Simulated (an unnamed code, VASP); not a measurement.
Two plane-wave programs on Y3NbO

INCAR

```
SYSTEM = Y3NbO
ALGO = Normal
EDIFF = 1E-6
EDIFFG = -0.04
ENCUT = 600
GGA = PE
IBRION = 2
ISIF = 3
ISMEAR = 0
LASPH = .True.
LCHARG = .False.
LREAL = .False.
LWAVE = .False.
NELM = 100
NSW = 90
PREC = Accurate
SIGMA = 0.1
```

Contents of KPOINTS:

```
k-points
0
Gamma
  6 6 4
  0 0 0
```

The input POSCAR:

```
Y3NbO
1.0
    5.0323641100      0.0000000000      0.0000000000
   -2.5161820500      4.3581551600      0.0000000000
    0.0000000000      0.0000000000      5.2103111400
Y Nb O
3 1 1
Direct
    0.4671788500      0.0000000000      0.5000000000
    0.0000000000      0.4671788500      0.5000000000
    0.5328211500      0.5328211500      0.5000000000
    0.0000000000      0.0000000000      0.5000000000
    0.0000000000      0.0000000000      0.0000000000
```

Input for the unnamed code:

```yaml
crystal:
  lattice:
    - [5.03236411, 0.0, 0.0]
    - [-2.51618205, 4.35815516, 0.0]
    - [0.0, 0.0, 5.21031114]
  atoms:
    - { symbol: "Y", position: [0.46717885, 0.0, 0.5] }
    - { symbol: "Y", position: [0.0, 0.46717885, 0.5] }
    - { symbol: "Y", position: [0.53282115, 0.53282115, 0.5] }
    - { symbol: Nb, position: [0.0, 0.0, 0.5] }
    - { symbol: O, position: [0.0, 0.0, 0.0] }
basis:
  ecutwfc: 420
kpoints:
  mp_grid: { grid: [6, 6, 4] }
hamiltonian:
  xc: pbe
scf:
  occupations: { method: gaussian, width: 0.1 }
  lower_state_search: "off"
output:
  forces: true
  stress: true
  eigenvalues: true
relax:
  adjacent_minimum: "off"
  f_tol: 0.04
  max_steps: 70
  cell: { stress_tol: 0.4 }
```

Alike in both runs: task relaxation of cell and atoms; functional PBE; k mesh 6 × 6 × 4; occupations gaussian, width 0.1 eV; no spin polarisation.

```csv
,VASP,unnamed code
version,VASP 6.6.1,unnamed code
potentials or method,"VASP PAW PBE potentials, release 64 (Y_sv, Nb_sv, O), cutoff 600 eV","scalar-relativistic, plane waves, PAW"
valence electrons in the cell,52,52
```

|  | VASP | unnamed code | unnamed code less VASP |
| --- | --- | --- | --- |
| gap on the k mesh at the Fermi level, each at its own relaxed structure (eV) | none | none | - |
| relaxed volume (Å³/atom) | 28.68 | 29.31 | +0.624 |
| relaxed length of the cell vector where the two differ most in proportion (Å) | 6.571 | 6.644 | +0.0728 |

A gap of «none» marks a metal or a gap that the smearing closes.

Noted on VASP's run: the volume moved by over 15 %.

How long it took:

|  | unnamed code | VASP |
| --- | --- | --- |
| wall time | 117 s | not given |
| run on | 1 thread | 1 core |
| processor | Arm Neoverse V2 | Intel Xeon 8259CL |
| launch command | `dft run input.yaml --threads 1 --pin off --max-ram 2560MiB --backend cpu --events-out ev --progress --plain --runs-dir out` | `mpirun -np 1 vasp_std > vasp.out` |

Each run was timed once on a shared host, so it is rough. The unnamed code's time covers its whole relaxation, of 16 steps. The unnamed code was a development build.
